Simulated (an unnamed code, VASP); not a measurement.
**YTl3Pb in VASP and in the unnamed code**

File INCAR:

```
PREC = Accurate
ENCUT = 600
EDIFF = 1E-7
ISMEAR = 0
SIGMA = 0.1
LREAL = F
LASPH = T
NELM = 100
ALGO = Normal
ISIF = 3
LWAVE = F
LCHARG = F
GGA = PE
IBRION = 2
NSW = 90
EDIFFG = -0.04
```

The input KPOINTS:

```
regular mesh
0
Gamma
  4 4 4
```

The input POSCAR:

```
YTl3Pb
1.0
    5.1587364768      0.0000000000      0.0000000000
    0.0000000000      5.1587364768      0.0000000000
    0.0000000000      0.0000000000      5.1587364768
Y Tl Pb
1 3 1
Direct
    0.0000000000      0.0000000000      0.0000000000
    0.0000000000      0.5000000000      0.5000000000
    0.5000000000      0.0000000000      0.5000000000
    0.5000000000      0.5000000000      0.0000000000
    0.5000000000      0.5000000000      0.5000000000
```

Input for the unnamed code:

```yaml
crystal:
  lattice:
    - [5.1587364768, 0.0, 0.0]
    - [0.0, 5.1587364768, 0.0]
    - [0.0, 0.0, 5.1587364768]
  atoms:
    - { symbol: "Y", position: [0.0, 0.0, 0.0] }
    - { symbol: Tl, position: [0.0, 0.5, 0.5] }
    - { symbol: Tl, position: [0.5, 0.0, 0.5] }
    - { symbol: Tl, position: [0.5, 0.5, 0.0] }
    - { symbol: Pb, position: [0.5, 0.5, 0.5] }
basis:
  ecutwfc: 420
kpoints:
  mp_grid: { grid: [4, 4, 4] }
hamiltonian:
  xc: pbe
scf:
  occupations: { method: gaussian, width: 0.1 }
  lower_state_search: "off"
output:
  forces: true
  stress: true
  eigenvalues: true
relax:
  adjacent_minimum: "off"
  f_tol: 0.04
  max_steps: 70
  cell: { stress_tol: 0.4 }
```

Alike in both runs: task relaxation of cell and atoms; functional PBE; k mesh 4 × 4 × 4; occupations gaussian, width 0.1 eV; no spin polarisation.

|  | VASP | unnamed code |
| --- | --- | --- |
| version | VASP 6.6.1 | unnamed code |
| potentials or method | VASP PAW PBE potentials, release 64 (Y_sv, Tl_d, Pb_d) | scalar-relativistic, plane waves, PAW |
| plane-wave cutoff (eV) | 600 | 420 |
| valence electrons in the cell | 64 | 64 |

|  | VASP | unnamed code | unnamed code less VASP |
| --- | --- | --- | --- |
| gap on the k mesh at the Fermi level, each at its own relaxed structure (eV) | none | none | - |
| relaxed volume (Å³/atom) | 41.09 | 40.16 | -0.930 |
| relaxed length of the cell vector where the two differ most in proportion (Å) | 5.901 | 5.856 | -0.0449 |

A gap of «none» marks a metal or a gap that the smearing closes.

Spin-orbit coupling is off throughout. Noted on VASP's run: the volume moved by over 15 %.

Cost of the runs:

- unnamed code: 20 s of wall time on 1 thread of an Arm Neoverse V2, started by `dft run input.yaml --threads 1 --pin off --max-ram 2560MiB --backend cpu --events-out ev --progress --plain --runs-dir out`.

Each run was timed once on a shared host, so it is rough. The unnamed code's time covers its whole relaxation, of 6 steps. The unnamed code was a development build. These times show the scale of the cost.
